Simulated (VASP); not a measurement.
# CsI (Pm-3m) in VASP: single point with LDA

Aim: the single point of CsI with LDA.

All numbers are computed with VASP 6.6.1; they aren't measurements. Logs are shortened: lines on timing, memory, paths and dates and some standing lists are left out, and cuts for length are marked.

**1. The cell of the first run**

It takes space group Pm-3m (No. 221, cubic). The conventional cell has a = 4.567 Å, b = 4.567 Å, c = 4.567 Å, α = 90.00°, β = 90.00°, γ = 90.00°. Cs (site symmetry m-3m) has 8 I at 3.95 Å and 6 Cs at 4.57 Å within 5.2 Å. I (site symmetry m-3m) has 8 Cs at 3.95 Å and 6 I at 4.57 Å within 5.2 Å.

**2. Single point, LDA**

Input file INCAR:

```
PREC     = Accurate       # precision mode
ENCUT    = 500            # plane-wave cutoff, eV
EDIFF    = 1E-6           # SCF threshold, eV
ISMEAR   = 0              # smearing method
SIGMA    = 0.01           # smearing width, eV
LREAL    = F              # projectors in reciprocal space
LASPH    = T              # aspherical terms in the spheres
NELM     = 120            # most SCF steps
ALGO     = Normal         # electronic algorithm
ISIF     = 2              # what is computed and relaxed
LWAVE    = F              # write WAVECAR
LCHARG   = F              # write CHGCAR
NBANDS   = 15             # bands
GGA_COMPAT= F
```

Input file KPOINTS:

```
Automatic mesh
0
Gamma
  4 4 4
```

Input file POSCAR:

```
CsI
1.0
    4.5667000000      0.0000000000      0.0000000000
    0.0000000000      4.5667000000      0.0000000000
    0.0000000000      0.0000000000      4.5667000000
Cs I
1 1
Direct
    0.0000000000      0.0000000000      0.0000000000
    0.5000000000      0.5000000000      0.5000000000
```

Potentials or basis: VASP PAW LDA potentials, release 64 (Cs_sv, I).

Command:

```bash
$ cat potpaw_LDA.64/Cs_sv/POTCAR potpaw_LDA.64/I/POTCAR > POTCAR
$ mpirun -np 1 vasp_std > vasp.out
```

OUTCAR:

```text
PREC = Accurate
   ENCUT = 500
   EDIFF = 1E-6
   ISMEAR = 0
   LREAL = F
   LASPH = T
   NELM = 120
   ISIF = 2

 ion  position               nearest neighbor table
   1  0.000  0.000  0.000-
   2  0.500  0.500  0.500-

  LATTYP: Found a simple cubic cell.
 ALAT       =     4.5667000000

  Lattice vectors:

 A1 = (   4.5667000000,   0.0000000000,   0.0000000000)
 A2 = (   0.0000000000,   4.5667000000,   0.0000000000)
 A3 = (   0.0000000000,   0.0000000000,   4.5667000000)

Analysis of symmetry for initial positions (statically):
=====================================================================
 Subroutine PRICEL returns:
 Original cell was already a primitive cell.

 Routine SETGRP: Setting up the symmetry group for a
 simple cubic supercell.

 Subroutine GETGRP returns: Found 48 space group operations
 (whereof 48 operations were pure point group operations)
 out of a pool of 48 trial point group operations.

The static configuration has the point symmetry O_h .

Analysis of symmetry for dynamics (positions and initial velocities):
=====================================================================
 Subroutine PRICEL returns:
 Original cell was already a primitive cell.

 Routine SETGRP: Setting up the symmetry group for a
 simple cubic supercell.

 Subroutine GETGRP returns: Found 48 space group operations
 (whereof 48 operations were pure point group operations)
 out of a pool of 48 trial point group operations.

The dynamic configuration has the point symmetry O_h .

 Subroutine INISYM returns: Found 48 space group operations
 (whereof 48 operations are pure point group operations),
 and found     1 'primitive' translations

----------------------------------------------------------------------------------------

                                     Primitive cell

  volume of cell :      95.2374

  direct lattice vectors                    reciprocal lattice vectors
     4.566700000  0.000000000  0.000000000     0.218976504  0.000000000  0.000000000
     0.000000000  4.566700000  0.000000000     0.000000000  0.218976504  0.000000000
     0.000000000  0.000000000  4.566700000     0.000000000  0.000000000  0.218976504

  length of vectors
     4.566700000  4.566700000  4.566700000     0.218976504  0.218976504  0.218976504

  position of ions in fractional coordinates (direct lattice)
     0.000000000  0.000000000  0.000000000
     0.500000000  0.500000000  0.500000000

  ion indices of the primitive-cell ions
   primitive index   ion index
                 1           1
                 2           2

----------------------------------------------------------------------------------------

 KPOINTS: Automatic mesh

Automatic generation of k-mesh.
 Grid dimensions read from file:
 generate k-points for:    4    4    4

 Generating k-lattice:

  Cartesian coordinates                     Fractional coordinates (reciprocal lattice)
     0.054744126  0.000000000  0.000000000     0.250000000  0.000000000  0.000000000
     0.000000000  0.054744126  0.000000000     0.000000000  0.250000000  0.000000000
     0.000000000  0.000000000  0.054744126     0.000000000  0.000000000  0.250000000

  Length of vectors
     0.054744126  0.054744126  0.054744126

  Shift w.r.t. Gamma in fractional coordinates (k-lattice)
     0.000000000  0.000000000  0.000000000

 Subroutine IBZKPT returns following result:
 ===========================================

 Found     10 irreducible k-points:

 Following reciprocal coordinates:
            Coordinates               Weight
  0.000000  0.000000  0.000000      1.000000
  0.250000  0.000000  0.000000      6.000000
  0.500000  0.000000  0.000000      3.000000
  0.250000  0.250000  0.000000     12.000000
  0.500000  0.250000  0.000000     12.000000
  0.500000  0.500000  0.000000      3.000000
  0.250000  0.250000  0.250000      8.000000
  0.500000  0.250000  0.250000     12.000000
  0.500000  0.500000  0.250000      6.000000
  0.500000  0.500000  0.500000      1.000000
   k-points           NKPTS =     10   k-points in BZ     NKDIM =     10   number of bands    NBANDS=     15
   number of dos      NEDOS =    301   number of ions     NIONS =      2
   total plane-waves  NPLWV =  46656
   dimension x,y,z NGX =    36 NGY =   36 NGZ =   36
   dimension x,y,z NGXF=    72 NGYF=   72 NGZF=   72
   ions per type =               1   1
   NGX,Y,Z   is equivalent  to a cutoff of  13.11, 13.11, 13.11 a.u.
   NGXF,Y,Z  is equivalent  to a cutoff of  26.21, 26.21, 26.21 a.u.
 SYSTEM =  unknown system
   PREC   = accura    normal or accurate (medium, high low for compatibility)
   ISTART =      0    job   : 0-new  1-cont  2-samecut
   ICHARG =      2    charge: 1-file 2-atom 10-const
   ISPIN  =      1    spin polarized calculation?
   LNONCOLLINEAR =      F non collinear calculations
   LSORBIT =      F    spin-orbit coupling
   LASPH  =      T    aspherical Exc in radial PAW
   ENCUT  =  500.0 eV  36.75 Ry    6.06 a.u.   8.33  8.33  8.33*2*pi/ulx,y,z
   NELM   =    120;   NELMIN=  2; NELMDL= -5     # of ELM steps
   EDIFF  = 0.1E-05   stopping-criterion for ELM
   LREAL  =      F    real-space projection
   EDIFFG = 0.1E-04   stopping-criterion for IOM
   NSW    =      0    number of steps for IOM
   IBRION =     -1    ionic relax: 0-MD 1-quasi-New 2-CG
   NFREE  =      0    steps in history (QN), initial steepest desc. (CG)
   ISIF   =      2    stress and relaxation
   ISYM   =      2    0-nonsym 1-usesym 2-fastsym
   POTIM  = 0.5000    time-step for ionic-motion
   TEBEG  =    0.0;   TEEND  =   0.0 temperature during run
   PSTRESS=    0.0 pullay stress
   NELECT =      16.0000    total number of electrons
   NUPDOWN=      -1.0000    fix difference up-down
   EMIN   =  10.00;   EMAX   =-10.00  energy-range for DOS
   EFERMI =   0.00;   METHOD = LEGACY
   ISMEAR =     0;   SIGMA  =   0.01  broadening in eV -4-tet -1-fermi 0-gaus
   EFERMI_NEDOS =   21; number of points for ismear=-14 and -15
   IALGO  =     38    algorithm
   IMIX   =      4    mixing-type and parameters
     AMIX     =   0.40;   BMIX     =  1.00
     AMIX_MAG =   1.60;   BMIX_MAG =  1.00
  volume/ion in A,a.u.               =      47.62       321.35
  Fermi-wavevector in a.u.,A,eV,Ry     =   0.903328  1.707043 11.102385  0.816002
  Thomas-Fermi vector in A             =   2.026641
   LORBIT       =      0    0 simple, 1 ext, 2 COOP (PROOUT), +10 PAW based schemes
   GGA     = CA    functional components
   LHFCALC =     F    Hartree Fock is set to
   AEXX    =    0.0000 exact exchange contribution
   IVDW    =     0    specifies the selected vdW correction
   LEPSILON=     F    determine dielectric tensor
   LRPA    =     F    only Hartree local field effects (RPA)
 non-spin polarized calculation
 Gauss-broadening in eV      SIGMA  =   0.01
  energy-cutoff  :      500.00
  volume of cell :       95.24
 maximum number of plane-waves:      2469
 NGX is ok and might be reduce to    36

 number of electron      16.0000003 magnetization

 Free energy of the ion-electron system (eV)
  ---------------------------------------------------
  ext. energy  EPLUGINS =         0.00000000
  ---------------------------------------------------
  free energy    TOTEN  =        -6.13915116 eV

  energy without entropy =       -6.13915116  energy(sigma->0) =       -6.13915116

 E-fermi :   0.7133     XC(G=0):  -8.0810

 val. band max:        0.6585643979   @ k =   0.5000   0.5000   0.0000
 cond. band min:       4.1931088724   @ k =   0.0000   0.0000   0.0000
 fundamental gap:      3.5345444745
 Fermi energy:         0.7132958472

 k-point     1 :       0.0000    0.0000    0.0000
  band No.  band energies     occupation
      1     -19.6810      2.00000
      2     -10.0614      2.00000
      3      -6.3781      2.00000
      4      -6.3781      2.00000
      5      -6.3781      2.00000
      6       0.5678      2.00000
      7       0.5678      2.00000
      8       0.5678      2.00000
      9       4.1931      0.00000
     10       4.6185      0.00000
     11       4.6185      0.00000
     12       8.3298      0.00000
     13       8.3298      0.00000
     14       8.3298      0.00000
     15      10.7711      0.00000

 k-point     2 :       0.2500    0.0000    0.0000
  band No.  band energies     occupation
      1     -19.6681      2.00000
      2     -10.0663      2.00000
      3      -6.4633      2.00000
      4      -6.3447      2.00000
      5      -6.3447      2.00000
      6      -0.3315      2.00000
      7       0.4873      2.00000
      8       0.4873      2.00000
      9       4.9836      0.00000
     10       5.3595      0.00000
     11       5.8874      0.00000
     12       8.2069      0.00000
     13       8.2069      0.00000
     14       8.5973      0.00000
     15       8.7387      0.00000

 k-point     3 :       0.5000    0.0000    0.0000
  band No.  band energies     occupation
      1     -19.6551      2.00000
      2     -10.0744      2.00000
      3      -6.5307      2.00000
      4      -6.3105      2.00000
      5      -6.3105      2.00000
      6      -0.9712      2.00000
      7       0.4031      2.00000
      8       0.4031      2.00000
      9       5.6253      0.00000
     10       6.8907      0.00000
     11       7.1539      0.00000
     12       7.3097      0.00000
     13       8.4304      0.00000
     14       8.4304      0.00000
     15       8.9729      0.00000
[... 91 lines left out ...]
 k-point     9 :       0.5000    0.5000    0.2500
  band No.  band energies     occupation
      1     -19.6210      2.00000
      2      -9.8385      2.00000
      3      -6.7070      2.00000
      4      -6.7070      2.00000
      5      -6.4637      2.00000
      6      -0.4613      2.00000
      7      -0.4613      2.00000
      8      -0.1199      2.00000
      9       5.7744      0.00000
     10       6.8709      0.00000
     11       6.9265      0.00000
     12       6.9265      0.00000
     13       9.4368      0.00000
     14       9.4368      0.00000
     15      10.3194      0.00000

 k-point    10 :       0.5000    0.5000    0.5000
  band No.  band energies     occupation
      1     -19.6101      2.00000
      2      -9.7845      2.00000
      3      -6.6456      2.00000
      4      -6.6456      2.00000
      5      -6.6456      2.00000
      6      -0.6950      2.00000
      7      -0.6950      2.00000
      8      -0.6950      2.00000
      9       7.6162      0.00000
     10       7.6162      0.00000
     11       7.6162      0.00000
     12       8.3809      0.00000
     13       8.3809      0.00000
     14       8.3809      0.00000
     15      10.4299      0.00000

------------------------ aborting loop because EDIFF is reached ----------------------------------------

  FORCE on cell =-STRESS in cart. coord.  units (eV):
  Direction    XX          YY          ZZ          XY          YZ          ZX
  --------------------------------------------------------------------------------------
  -------------------------------------------------------------------------------------
  Total       -0.8009660     -0.8009660     -0.8009660      0.0000000      0.0000000     -0.0000000
  in kB      -13.4746418    -13.4746418    -13.4746418      0.0000000      0.0000000     -0.0000000
  external PRESSURE =     -13.4746418 kB  Pullay stress =       0.0000000 kB

 VOLUME and BASIS-vectors are now :
 -----------------------------------------------------------------------------
  energy-cutoff  :      500.00
  volume of cell :       95.24
      direct lattice vectors                 reciprocal lattice vectors
     4.566700000  0.000000000  0.000000000     0.218976504  0.000000000  0.000000000
     0.000000000  4.566700000  0.000000000     0.000000000  0.218976504  0.000000000
     0.000000000  0.000000000  4.566700000     0.000000000  0.000000000  0.218976504

 POSITION                                       TOTAL-FORCE (eV/Angst)
 -----------------------------------------------------------------------------------
      0.00000      0.00000      0.00000         0.000000      0.000000      0.000000
      2.28335      2.28335      2.28335         0.000000      0.000000      0.000000
 -----------------------------------------------------------------------------------
    total drift:                               -0.000000      0.000000      0.000000

  FREE ENERGIE OF THE ION-ELECTRON SYSTEM (eV)
  ---------------------------------------------------
  free  energy   TOTEN  =        -6.1391511638 eV

  energy  without entropy=       -6.1391511638  energy(sigma->0) =       -6.13915116
```

It took 22 s on 1 thread of Intel Xeon 8259CL, shared host; peak memory 0.17 GiB.

Results:

```
Free energy            : -6.1392 eV
Pressure               : -1.3 GPa
Band gap on the k mesh : 3.53 eV (least direct gap 3.63 eV)
```

Levels at points of the mesh, in eV from the valence-band top:
| k point | band 6 | band 7 | band 8 | band 9 | band 10 | band 11 |
| --- | --- | --- | --- | --- | --- | --- |
| (0.00, 0.00, 0.00) | -0.09 | -0.09 | -0.09 | 3.53 | 3.96 | 3.96 |
| (0.50, 0.00, 0.00) | -1.63 | -0.26 | -0.26 | 4.97 | 6.23 | 6.50 |
| (0.50, 0.50, 0.00) | -0.88 | -0.88 | 0.00 | 3.98 | 4.71 | 5.96 |
| (0.50, 0.50, 0.50) | -1.35 | -1.35 | -1.35 | 6.96 | 6.96 | 6.96 |

Caveat: spin-orbit coupling is left out, which moves the levels of the heavy elements. Expect the measured gap to be larger: semilocal functionals such as LDA lack the derivative discontinuity.
